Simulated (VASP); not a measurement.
Set up this calculation in VASP 6.6.1, as the native input.

* Task: relaxation of cell and atoms
* Functional: PBE
* Potentials or basis: VASP PAW PBE potentials, release 64 (Sn_d, S)
* Cutoff: 600 eV
* k mesh: 8 × 8 × 8
* Occupations: gaussian, width 0.1 eV
* Spin: no spin polarisation
* Dipole correction: no
* Further INCAR settings: ALGO = Normal; EDIFF = 1e-06; IBRION = 2; EDIFFG = -0.01; NSW = 100; ISIF = 3

The structure of Sn4S lies in POSCAR:

```
Sn4S
1.0
   -3.3297276069      3.3297276069      3.3297276069
    3.3297276069     -3.3297276069      3.3297276069
    3.3297276069      3.3297276069     -3.3297276069
Sn S
4 1
Direct
    0.0000000000      0.0000000000      0.5000000000
    0.5000000000      0.0000000000      0.0000000000
    0.5000000000      0.5000000000      0.5000000000
    0.0000000000      0.5000000000      0.0000000000
    0.0000000000      0.0000000000      0.0000000000
```

The cell was generated, and may not be a known phase.

One way to write it, as run:

INCAR

```
PREC = Accurate ; ENCUT = 600
EDIFF = 1E-6 ; ISMEAR = 0
SIGMA = 0.1 ; LREAL = False
LASPH = True ; NELM = 100
ALGO = Normal ; ISIF = 3
LWAVE = False ; LCHARG = False
GGA = PE ; IBRION = 2
NSW = 100 ; EDIFFG = -0.01
```

KPOINTS

```
regular mesh
0
Gamma
  8 8 8
```

Potentials or basis: VASP PAW PBE potentials, release 64 (Sn_d, S).

The run is started by

```sh
$ cat potpaw_PBE.64/Sn_d/POTCAR potpaw_PBE.64/S/POTCAR > POTCAR
$ mpirun -np 1 vasp_std > vasp.out
```

Results of the run:

```
Relaxed volume                        : 29.39 Å³/atom
Relaxed cell                          : a = 5.758 Å, b = 5.758 Å, c = 5.758 Å, α = 109.47°, β = 109.47°, γ = 109.47°
Space group after relaxing (to 0.1 Å) : Im-3m (No. 229)
Energy gained by relaxing             : 0.1 meV/atom
Ionic steps                           : 2
Pressure after relaxing               : 0.0 GPa
Band gap on the k mesh                : zero (bands 31 and 32 overlap by 1.42 eV)
```

Caveat: spin-orbit coupling is left out, which moves the levels of the heavy elements.

Run time: 3.9 min on 1 thread of Intel Xeon 8481C, with other jobs on the host, peak memory 0.43 GiB.
